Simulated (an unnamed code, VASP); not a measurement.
**Cu: VASP beside the unnamed code**

```
Cu
1.0
    -3.61500    3.61500    0.00000
    -3.61500    0.00000    3.61500
     0.00000    3.61500    3.61500
Cu
8
Cartesian
  0.4800 0.0000 0.0000
  -1.8075 1.8075 0.0000
  -1.8075 0.0000 1.8075
  0.0000 1.8075 1.8075
  -3.6150 1.8075 1.8075
  -1.8075 3.6150 1.8075
  -1.8075 1.8075 3.6150
  -3.6150 3.6150 3.6150
```

Alike in both runs: task single point; functional PBE; k mesh 12 × 12 × 12; occupations gaussian, width 0.15 eV; no spin polarisation.

```csv
,VASP,unnamed code
version,VASP 6.6.1,unnamed code
potentials or method,"VASP PAW PBE potentials, release 64 (Cu)","scalar-relativistic, plane waves, PAW"
plane-wave cutoff (eV),520,420
valence electrons in the cell,88,152
```

|  | VASP | unnamed code | unnamed code less VASP |
| --- | --- | --- | --- |
| gap on the k mesh at the Fermi level (eV) | none | none | - |
| pressure (GPa) | 7.2 | 6.8 | -0.42 |
| traceless stress, the component that is largest in VASP (GPa) | -0.87 | -0.87 | -0.001 |
| rms of the force components (eV/Å) | 1.036 | 1.031 | -0.0050 |

Atom by atom the forces differ by 0.005 eV/Å (rms over components). A gap of «none» marks a metal or a gap that the smearing closes. VASP's potentials hold 88 valence electrons a cell and the unnamed code's 152, so a difference there can come from the potentials and not from the codes.

Run times:

|  | VASP | unnamed code |
| --- | --- | --- |
| wall time | not given | 55 s |
| run on | 1 core | 2 threads |
| processor | AMD EPYC 9R45 (Zen 5) | Intel Xeon Platinum 8375C (Ice Lake) |
| launch command | `mpirun -np 1 vasp_std > vasp.out` | `dft run input.yaml --threads 2 --pin off --max-ram 5120MiB --backend cpu --events-out ev --progress --plain --runs-dir out` |

Each time is that of a single run on a shared host, so it is rough. A run may also have computed things that aren't shown. The unnamed code was a development build. These times show the scale of the cost.
